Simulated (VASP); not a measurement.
Runs of VASP 6.6.1 on Au. The structure is that of space group P6_3/mmc (No. 194), or close to it. The cells are those of the table. This isn't the form of Au at room conditions, which is fcc.

```tsv
task	cell	k mesh	cutoff (eV)	gap on the mesh (eV)	pressure (GPa)	relaxed volume (Å³/atom)
relaxation of cell and atoms	relaxed from a = 2.572, b = 2.572, c = 4.200 Å, angles 90.0, 90.0, 120.0°, 2 atoms	12 × 12 × 6	600	none	0.0	17.02
single point	a = 2.572, b = 2.572, c = 4.200 Å, angles 90.0, 90.0, 120.0°, 2 atoms	12 × 12 × 4	520	none	159.9	-
relaxation of cell and atoms	relaxed from a = 2.849, b = 2.849, c = 4.847 Å, angles 90.0, 90.0, 120.0°, 2 atoms	18 × 18 × 10	600	none	0.0	(a)
single point	a = 2.866, b = 2.866, c = 4.789 Å, angles 90.0, 90.0, 120.0°, 2 atoms	18 × 18 × 10	520	none	-0.2	-
single point	a = 2.849, b = 2.849, c = 4.847 Å, angles 90.0, 90.0, 120.0°, 2 atoms	12 × 12 × 6	520	none	-0.2	-
```

Alike in all rows: level PBEsol; potentials or basis VASP PAW PBE potentials, release 64 (Au); no spin polarisation; smearing gaussian 0.1 eV.

Task: Estimate the missing entries.

Result: (a) 17.01.

Caveats: some runs use coarse meshes; the PAW data sets were made with another functional, which shifts forces and pressure a little; spin-orbit coupling is left out, which moves the levels of the heavy elements; the volume moved by over 15 % at a fixed basis, so the end points are rough (at least some runs).

A k mesh can miss the band edges, and the runs leave out spin-orbit coupling on Au.

A gap of «none» marks levels without a gap at the run's occupations.

Wall-clock times with 2 atoms in the input: PBEsol single point (3 runs), 10 to 65 s each; PBEsol cell relaxation (2 runs), 3.5 to 3.7 min each. They ran on one MPI rank of AMD EPYC 9R45 (Zen 5). Launch command: `mpirun -np 1 vasp_std > vasp.out`. The times give a sense of scale, and aren't a controlled comparison. The hosts were shared with other jobs.
